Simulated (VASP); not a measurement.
YbP, 2 atoms in the cell. It takes space group R-3m (No. 166, trigonal). The conventional cell has a = 3.906 Å, b = 3.906 Å, c = 9.712 Å, α = 90.00°, β = 90.00°, γ = 120.00°. Yb (site symmetry -3m) has 6 P at 2.78 Å within 3.7 Å. P (site symmetry -3m) has 6 Yb at 2.78 Å within 3.7 Å.  This cell differs from its parent crystal: equal xy, yz and zx shear strains of +1 %.

- Program: VASP 6.6.1
- Task: electric field gradients
- Functional: PBE
- Potentials or basis: VASP PAW PBE potentials, release 64 (Yb, P)
- Cutoff: 520 eV
- k mesh: 13 × 13 × 13
- Occupations: fermi-dirac, width 0.03 eV
- Spin: no spin polarisation
- Dipole correction: no
- Further INCAR settings: ALGO = Fast; EDIFF = 1e-08; NBANDS = 22

Potentials or basis: VASP PAW PBE potentials, release 64 (Yb, P).

Launch:

```sh
$ cat potpaw_PBE.64/Yb/POTCAR potpaw_PBE.64/P/POTCAR > POTCAR
$ mpirun -np 1 vasp_std > vasp.out
```

Hardware: 1 thread of AMD EPYC 9R14 (Zen 4), on a shared host.

Task: How long does it take, and how much memory?

Result: Wall time 14 min on 1 thread of AMD EPYC 9R14 (Zen 4) (shared host), peak memory 0.34 GiB. Counts: scf iterations 63, k points 231.
